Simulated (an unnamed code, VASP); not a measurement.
## Two plane-wave programs on KBr

POSCAR

```
KBr
1.0
    0.0000000000      3.4241007647      3.3022478201
    3.4241007647      0.0000000000      3.3022478201
    3.4241007647      3.4241007647      0.0000000000
K Br
1 1
Direct
    0.0000000000      0.0000000000      0.0000000000
    0.5000000000      0.5000000000      0.5000000000
```

The input INCAR.step1:

```
PREC = Accurate
ENCUT = 520
ISMEAR = 0
SIGMA = 0.01
LREAL = False
LASPH = True
NELM = 100
NBANDS = 15
GGA = PE
ALGO = Normal
EDIFF = 1E-4
LWAVE = True
LCHARG = False
```

Contents of INCAR.step2:

```
PREC = Accurate
ENCUT = 520
EDIFF = 1E-6
ISMEAR = 0
SIGMA = 0.01
LREAL = False
LASPH = True
NELM = 100
ALGO = Normal
ISIF = 2
LWAVE = False
LCHARG = False
METAGGA = R2SCAN
LMIXTAU = True
NBANDS = 15
ISTART = 1
```

KPOINTS

```
regular mesh
0
Gamma
  6 6 6
```

Input for the unnamed code:

```yaml
crystal:
  lattice:
    - [0.0, 3.4241007647, 3.3022478201]
    - [3.4241007647, 0.0, 3.3022478201]
    - [3.4241007647, 3.4241007647, 0.0]
  atoms:
    - { symbol: K, position: [0.0, 0.0, 0.0] }
    - { symbol: Br, position: [0.5, 0.5, 0.5] }
kpoints:
  mp_grid: { grid: [6, 6, 6] }
  band_path:
    path:
      - [0.0, 0.0, 0.0]
      - [0.5, 0.0, 0.5]
      - [0.625, 0.25, 0.625]
      - [0.375, 0.375, 0.75]
      - [0.5, 0.5, 0.5]
      - [0.5, 0.25, 0.75]
    npoints: 1
hamiltonian:
  xc: r2scan
scf:
  occupations: { method: fixed }
  n_extra_bands: 4
output:
  forces: true
  stress: true
  eigenvalues: true
```

Change from the starting cell: biaxial_xy strain +3.7%.

Alike in both runs: task single point; functional r2SCAN; k mesh 6 × 6 × 6; no spin polarisation.

|  | VASP | unnamed code |
| --- | --- | --- |
| version | VASP 6.6.1 | unnamed code |
| potentials or method | VASP PAW PBE potentials, release 64 (K_sv, Br) | plane waves, PAW |
| plane-wave cutoff (eV) | 520 | 500 |
| occupations | gaussian, width 0.01 eV | fixed |
| valence electrons in the cell | 16 | 16 |

VASP gave:

| Item | Value |
| --- | --- |
| gap on the k mesh at the Fermi level (eV) | 4.87 |
| pressure (GPa) | -0.9 |
| traceless stress, the component that is largest in VASP (GPa) | 0.61 |

**Question.** Estimate the unnamed code's values.

**Answer.** gap on the k mesh at the Fermi level (eV): 4.87; pressure (GPa): -0.9; traceless stress, the component that is largest in VASP (GPa): 0.60.

VASP's potentials were made for PBE, not for r2SCAN.
